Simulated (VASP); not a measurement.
# MoS2 in VASP: a series of runs

The runs below take MoS2 through single point, with PBE.

Program: VASP 6.6.1. These are calculated values, not measurements. Logs are shortened: lines on timing, memory, paths and dates and some standing lists are left out, and cuts for length are marked.

## 1. The cell of the first run

The cell holds a slab with vacuum, 3 atoms: a = 3.160 Å, b = 3.160 Å, c = 18.000 Å, α = 90.00°, β = 90.00°, γ = 120.00°.

## 2. Single point, PBE

INCAR reads:

```
SYSTEM = MoS2
PREC = Accurate ; ENCUT = 400
EDIFF = 1E-6 ; ISMEAR = 0
SIGMA = 0.01 ; LREAL = .False.
LASPH = .True. ; NELM = 120
ALGO = Normal ; ISIF = 2
LWAVE = .False. ; LCHARG = .True.
GGA = PE ; LELF = .True.
LVHAR = .True. ; NBANDS = 20
GGA_COMPAT = .False. ; NELMDL = -8
```

KPOINTS reads:

```
Automatic mesh
0
Gamma
  6 6 1
  0 0 0
```

POSCAR reads:

```
MoS2
1.0
    3.1600000000      0.0000000000      0.0000000000
   -1.5800000000      2.7366402760      0.0000000000
    0.0000000000      0.0000000000     18.0000000000
Mo S
1 2
Direct
    0.3333333333      0.6666666667      0.5000000000
    0.6666666667      0.3333333333      0.5881111111
    0.6666666667      0.3333333333      0.4118888889
```

Potentials or basis: VASP PAW PBE potentials, release 64 (Mo_sv, S).

Started as:

```console
cat potpaw_PBE.64/Mo_sv/POTCAR potpaw_PBE.64/S/POTCAR > POTCAR
mpirun -np 1 vasp_std > vasp.out
```

OUTCAR:

```text
SYSTEM = MoS2
   PREC = Accurate
   ENCUT = 400
   EDIFF = 1E-6
   ISMEAR = 0
   LREAL = .False.
   LASPH = .True.
   NELM = 120
   ISIF = 2
   GGA = PE
   NELMDL = -8

 ion  position               nearest neighbor table
   1  0.333  0.667  0.500-   2 2.42   3 2.42   2 2.42   3 2.42   2 2.42   3 2.42
   2  0.667  0.333  0.588-   1 2.42   1 2.42   1 2.42
   3  0.667  0.333  0.412-   1 2.42   1 2.42   1 2.42

  LATTYP: Found a hexagonal cell.
 ALAT       =     3.1600000000
 C/A-ratio  =     5.6962025316

  Lattice vectors:

 A1 = (   3.1600000000,   0.0000000000,   0.0000000000)
 A2 = (  -1.5800000000,   2.7366402760,   0.0000000000)
 A3 = (   0.0000000000,   0.0000000000,  18.0000000000)

Analysis of symmetry for initial positions (statically):
=====================================================================
 Subroutine PRICEL returns:
 Original cell was already a primitive cell.

 Routine SETGRP: Setting up the symmetry group for a
 hexagonal supercell.

 Subroutine GETGRP returns: Found 12 space group operations
 (whereof 12 operations were pure point group operations)
 out of a pool of 24 trial point group operations.

The static configuration has the point symmetry D_3h.

Analysis of symmetry for dynamics (positions and initial velocities):
=====================================================================
 Subroutine PRICEL returns:
 Original cell was already a primitive cell.

 Routine SETGRP: Setting up the symmetry group for a
 hexagonal supercell.

 Subroutine GETGRP returns: Found 12 space group operations
 (whereof 12 operations were pure point group operations)
 out of a pool of 24 trial point group operations.

The dynamic configuration has the point symmetry D_3h.

 Subroutine INISYM returns: Found 12 space group operations
 (whereof 12 operations are pure point group operations),
 and found     1 'primitive' translations

----------------------------------------------------------------------------------------

                                     Primitive cell

  volume of cell :     155.6601

  direct lattice vectors                    reciprocal lattice vectors
     3.160000000  0.000000000  0.000000000     0.316455696  0.182705781  0.000000000
    -1.580000000  2.736640276  0.000000000     0.000000000  0.365411563  0.000000000
     0.000000000  0.000000000 18.000000000     0.000000000  0.000000000  0.055555556

  length of vectors
     3.160000000  3.160000000 18.000000000     0.365411563  0.365411563  0.055555556

  position of ions in fractional coordinates (direct lattice)
     0.333333333  0.666666667  0.500000000
     0.666666667  0.333333333  0.588111111
     0.666666667  0.333333333  0.411888889

  ion indices of the primitive-cell ions
   primitive index   ion index
                 1           1
                 2           2
                 3           3

----------------------------------------------------------------------------------------

 KPOINTS: Automatic mesh

Automatic generation of k-mesh.
 Grid dimensions read from file:
 generate k-points for:    6    6    1

 Generating k-lattice:

  Cartesian coordinates                     Fractional coordinates (reciprocal lattice)
     0.052742616  0.030450964  0.000000000     0.166666667  0.000000000  0.000000000
     0.000000000  0.060901927  0.000000000     0.000000000  0.166666667  0.000000000
     0.000000000  0.000000000  0.055555556     0.000000000  0.000000000  1.000000000

  Length of vectors
     0.060901927  0.060901927  0.055555556

  Shift w.r.t. Gamma in fractional coordinates (k-lattice)
     0.000000000  0.000000000  0.000000000

 Subroutine IBZKPT returns following result:
 ===========================================

 Found      7 irreducible k-points:

 Following reciprocal coordinates:
            Coordinates               Weight
  0.000000  0.000000  0.000000      1.000000
  0.166667  0.000000  0.000000      6.000000
  0.333333 -0.000000  0.000000      6.000000
  0.500000  0.000000  0.000000      3.000000
  0.166667  0.166667  0.000000      6.000000
  0.333333  0.166667  0.000000     12.000000
  0.333333  0.333333  0.000000      2.000000
   k-points           NKPTS =      7   k-points in BZ     NKDIM =      7   number of bands    NBANDS=     20
   number of dos      NEDOS =    301   number of ions     NIONS =      3
   total plane-waves  NPLWV =  69120
   dimension x,y,z NGX =    24 NGY =   24 NGZ =  120
   dimension x,y,z NGXF=    48 NGYF=   48 NGZF=  240
   ions per type =               1   2
   NGX,Y,Z   is equivalent  to a cutoff of  12.63, 12.63, 11.08 a.u.
   NGXF,Y,Z  is equivalent  to a cutoff of  25.25, 25.25, 22.17 a.u.
 SYSTEM =  MoS2
   PREC   = accura    normal or accurate (medium, high low for compatibility)
   ISTART =      0    job   : 0-new  1-cont  2-samecut
   ICHARG =      2    charge: 1-file 2-atom 10-const
   ISPIN  =      1    spin polarized calculation?
   LNONCOLLINEAR =      F non collinear calculations
   LSORBIT =      F    spin-orbit coupling
   LASPH  =      T    aspherical Exc in radial PAW
   ENCUT  =  400.0 eV  29.40 Ry    5.42 a.u.   5.15  5.15 29.35*2*pi/ulx,y,z
   NELM   =    120;   NELMIN=  2; NELMDL= -8     # of ELM steps
   EDIFF  = 0.1E-05   stopping-criterion for ELM
   LREAL  =      F    real-space projection
   EDIFFG = 0.1E-04   stopping-criterion for IOM
   NSW    =      0    number of steps for IOM
   IBRION =     -1    ionic relax: 0-MD 1-quasi-New 2-CG
   NFREE  =      0    steps in history (QN), initial steepest desc. (CG)
   ISIF   =      2    stress and relaxation
   ISYM   =      2    0-nonsym 1-usesym 2-fastsym
   POTIM  = 0.5000    time-step for ionic-motion
   TEBEG  =    0.0;   TEEND  =   0.0 temperature during run
   PSTRESS=    0.0 pullay stress
   NELECT =      26.0000    total number of electrons
   NUPDOWN=      -1.0000    fix difference up-down
   EMIN   =  10.00;   EMAX   =-10.00  energy-range for DOS
   EFERMI =   0.00;   METHOD = LEGACY
   ISMEAR =     0;   SIGMA  =   0.01  broadening in eV -4-tet -1-fermi 0-gaus
   EFERMI_NEDOS =   21; number of points for ismear=-14 and -15
   IALGO  =     38    algorithm
   IMIX   =      4    mixing-type and parameters
     AMIX     =   0.40;   BMIX     =  1.00
     AMIX_MAG =   1.60;   BMIX_MAG =  1.00
  volume/ion in A,a.u.               =      51.89       350.15
  Fermi-wavevector in a.u.,A,eV,Ry     =   0.901585  1.703749 11.059579  0.812856
  Thomas-Fermi vector in A             =   2.024684
   LORBIT       =      0    0 simple, 1 ext, 2 COOP (PROOUT), +10 PAW based schemes
   GGA     = PE    functional components
   LHFCALC =     F    Hartree Fock is set to
   AEXX    =    0.0000 exact exchange contribution
   IVDW    =     0    specifies the selected vdW correction
   LEPSILON=     F    determine dielectric tensor
   LRPA    =     F    only Hartree local field effects (RPA)
 non-spin polarized calculation
 Gauss-broadening in eV      SIGMA  =   0.01
  energy-cutoff  :      400.00
  volume of cell :      155.66
 maximum number of plane-waves:      2842
 NGX is ok and might be reduce to    24
   NGX = 11   NGY = 11   NGZ = 59

 number of electron      25.9999999 magnetization

 Free energy of the ion-electron system (eV)
  ---------------------------------------------------
  ext. energy  EPLUGINS =         0.00000000
  ---------------------------------------------------
  free energy    TOTEN  =       -21.83847070 eV

  energy without entropy =      -21.83847070  energy(sigma->0) =      -21.83847070

 E-fermi :  -1.4088     XC(G=0):  -4.2906

 val. band max:       -1.4887607654   @ k =   0.3333   0.3333   0.0000
 cond. band min:       0.3007702453   @ k =   0.3333   0.3333   0.0000
 fundamental gap:      1.7895310106
 Fermi energy:        -1.4088108401

 k-point     1 :       0.0000    0.0000    0.0000
  band No.  band energies     occupation
      1     -62.3534      2.00000
      2     -36.5077      2.00000
      3     -36.2703      2.00000
      4     -36.2703      2.00000
      5     -15.5890      2.00000
      6     -14.3528      2.00000
[... 12 lines left out ...]
     19       4.1044      0.00000
     20       4.7823      0.00000

 k-point     2 :       0.1667    0.0000    0.0000
  band No.  band energies     occupation
      1     -62.3432      2.00000
      2     -36.4879      2.00000
      3     -36.3706      2.00000
      4     -36.2931      2.00000
      5     -15.1855      2.00000
      6     -14.1760      2.00000
[... 12 lines left out ...]
     19       4.6426      0.00000
     20       5.5677      0.00000

 k-point     3 :       0.3333   -0.0000    0.0000
  band No.  band energies     occupation
      1     -62.3228      2.00000
      2     -36.5672      2.00000
      3     -36.4484      2.00000
      4     -36.3388      2.00000
      5     -14.2407      2.00000
      6     -13.7701      2.00000
[... 12 lines left out ...]
     19       5.9499      0.00000
     20       6.3480      0.00000

 k-point     4 :       0.5000    0.0000    0.0000
  band No.  band energies     occupation
      1     -62.3126      2.00000
      2     -36.6632      2.00000
      3     -36.4285      2.00000
      4     -36.3615      2.00000
      5     -13.6504      2.00000
      6     -13.5306      2.00000
[... 12 lines left out ...]
     19       6.3837      0.00000
     20       6.7006      0.00000

 k-point     5 :       0.1667    0.1667    0.0000
  band No.  band energies     occupation
      1     -62.3279      2.00000
      2     -36.5002      2.00000
      3     -36.4584      2.00000
      4     -36.3465      2.00000
      5     -14.5028      2.00000
      6     -13.8766      2.00000
[... 12 lines left out ...]
     19       5.6389      0.00000
     20       6.6064      0.00000

 k-point     6 :       0.3333    0.1667    0.0000
  band No.  band energies     occupation
      1     -62.3126      2.00000
      2     -36.6142      2.00000
      3     -36.4287      2.00000
      4     -36.4127      2.00000
      5     -13.6739      2.00000
      6     -13.5150      2.00000
[... 12 lines left out ...]
     19       7.0822      0.00000
     20       7.1304      0.00000

 k-point     7 :       0.3333    0.3333    0.0000
  band No.  band energies     occupation
      1     -62.3075      2.00000
      2     -36.5650      2.00000
      3     -36.5231      2.00000
      4     -36.4188      2.00000
      5     -13.3708      2.00000
      6     -13.3585      2.00000
[... 12 lines left out ...]
     19       6.0528      0.00000
     20       8.1163      0.00000

------------------------ aborting loop because EDIFF is reached ----------------------------------------

  FORCE on cell =-STRESS in cart. coord.  units (eV):
  Direction    XX          YY          ZZ          XY          YZ          ZX
  --------------------------------------------------------------------------------------
  -------------------------------------------------------------------------------------
  Total        0.2896458      0.2896458     -1.0120230      0.0000000      0.0000000      0.0000000
  in kB        2.9812647      2.9812647    -10.4165439      0.0000000      0.0000000      0.0000000
  external PRESSURE =      -1.4846715 kB  Pullay stress =       0.0000000 kB

 VOLUME and BASIS-vectors are now :
 -----------------------------------------------------------------------------
  energy-cutoff  :      400.00
  volume of cell :      155.66
      direct lattice vectors                 reciprocal lattice vectors
     3.160000000  0.000000000  0.000000000     0.316455696  0.182705781  0.000000000
    -1.580000000  2.736640276  0.000000000     0.000000000  0.365411563  0.000000000
     0.000000000  0.000000000 18.000000000     0.000000000  0.000000000  0.055555556

 POSITION                                       TOTAL-FORCE (eV/Angst)
 -----------------------------------------------------------------------------------
     -0.00000      1.82443      9.00000         0.000000      0.000000      0.000000
      1.58000      0.91221     10.58600        -0.000000     -0.000000     -0.280168
      1.58000      0.91221      7.41400        -0.000000     -0.000000      0.280168
 -----------------------------------------------------------------------------------
    total drift:                                0.000000     -0.000000     -0.000000

  FREE ENERGIE OF THE ION-ELECTRON SYSTEM (eV)
  ---------------------------------------------------
  free  energy   TOTEN  =       -21.8384707016 eV

  energy  without entropy=      -21.8384707016  energy(sigma->0) =      -21.83847070
```

Wall time 28 s (1 thread of Intel Xeon Platinum 8375C at 2.90GHz (Ice Lake), shared host); peak memory 0.23 GiB.

Results:

```
Free energy            : -21.8385 eV
Largest force          : 0.280 eV/Å
Band gap on the k mesh : 1.79 eV, direct
```

Forces on the atoms (eV/Å):
```
Mo   0.000  0.000  0.000
S    0.000  0.000 -0.280
S    0.000  0.000  0.280
```

Levels at points of the mesh, in eV from the valence-band top:
```
           k point  band 11  band 12  band 13  band 14  band 15  band 16
(0.00, 0.00, 0.00)    -1.39    -1.39    -0.16     2.79     2.79     2.98
(0.50, 0.00, 0.00)    -2.00    -0.88    -0.66     2.33     2.80     3.84
```

(Continued in part 2 of 2.)
